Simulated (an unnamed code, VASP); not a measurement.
## One calculation of Si5Sn, two programs

```xyz
6
Lattice="4.4747 0.0000 0.0000 -2.2374 3.8752 0.0000 0.0000 0.0000 6.3455" Properties=species:S:1:pos:R:3 pbc="T T T"
Si    2.2374    0.0000    3.1727
Si   -1.1187    1.9376    3.1727
Si    1.1187    1.9376    3.1727
Si    0.0000    0.0000    4.0110
Si    0.0000    0.0000    2.3345
Sn    0.0000    0.0000    0.0000
```

Alike in both runs: task relaxation of cell and atoms; functional PBE; k mesh 6 × 6 × 4; occupations gaussian, width 0.1 eV; no spin polarisation.

|  | VASP | unnamed code |
| --- | --- | --- |
| version | VASP 6.6.1 | unnamed code |
| potentials or method | VASP PAW PBE potentials, release 64 (Si, Sn_d), cutoff 600 eV | scalar-relativistic, plane waves, PAW |
| valence electrons in the cell | 34 | 34 |

```csv
,VASP,unnamed code,unnamed code less VASP
"gap on the k mesh at the Fermi level, each at its own relaxed structure (eV)",none,none,-
relaxed volume (Å³/atom),26.55,26.54,-0.015
relaxed cell length with the largest relative difference (Å),8.171,8.162,-0.0089
```

A gap of «none» marks a metal or a gap that the smearing closes.

Noted on VASP's run: the volume moved by over 15 %.

How long it took:

- unnamed code: 40 s of wall time on 1 thread of an AMD EPYC 7R43 (Zen 3), started by `dft run input.yaml --threads 1 --pin off --max-ram 2560MiB --backend cpu --events-out ev --progress --plain --runs-dir out`.

Each run was timed once on a shared host, so it is rough. The unnamed code's time covers its whole relaxation, of 12 steps. The unnamed code was a development build. These times show the scale of the cost.
